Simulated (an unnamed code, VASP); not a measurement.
**Al2Cl in VASP and in the unnamed code**

```
Al Cl
1.0
     0.00000    3.13484    3.13484
     3.13484    0.00000    3.13484
     3.13484    3.13484    0.00000
Al Cl
2 1
Direct
  0.25000 0.25000 0.25000
  0.75000 0.75000 0.75000
  0.50000 0.50000 0.50000
```

Alike in both runs: task relaxation of cell and atoms; functional PBE; k mesh 6 × 6 × 6; occupations gaussian, width 0.1 eV; no spin polarisation.

|  | VASP | unnamed code |
| --- | --- | --- |
| version | VASP 6.6.1 | unnamed code |
| potentials or method | VASP PAW PBE potentials, release 64 (Al, Cl), cutoff 600 eV | scalar-relativistic, plane waves, PAW |
| valence electrons in the cell | 13 | 13 |

VASP gave:

| Property | Result |
| --- | --- |
| gap on the k mesh at the Fermi level, each at its own relaxed structure (eV) | none |
| relaxed volume (Å³/atom) | 28.05 |
| relaxed cell length with the largest relative difference (Å) | 4.919 |

Problem. Which values does the unnamed code return?

Solution. gap on the k mesh at the Fermi level, each at its own relaxed structure (eV): none; relaxed volume (Å³/atom): 27.62; relaxed cell length with the largest relative difference (Å): 4.894.

A gap of «none» marks a metal or a gap that the smearing closes.

Noted on VASP's run: the volume moved by over 15 %.

Cost of the runs:

- unnamed code: 5.5 s of wall time on 1 thread of an Intel Xeon at 2.7 GHz, started by `dft run input.yaml --threads 1 --pin off --max-ram 2560MiB --backend cpu --events-out ev --progress --plain --runs-dir out`.

Each time is that of a single run on a shared host, so it is rough. The unnamed code's time covers its whole relaxation, of 5 steps. The unnamed code was a development build. These times show the scale of the cost.
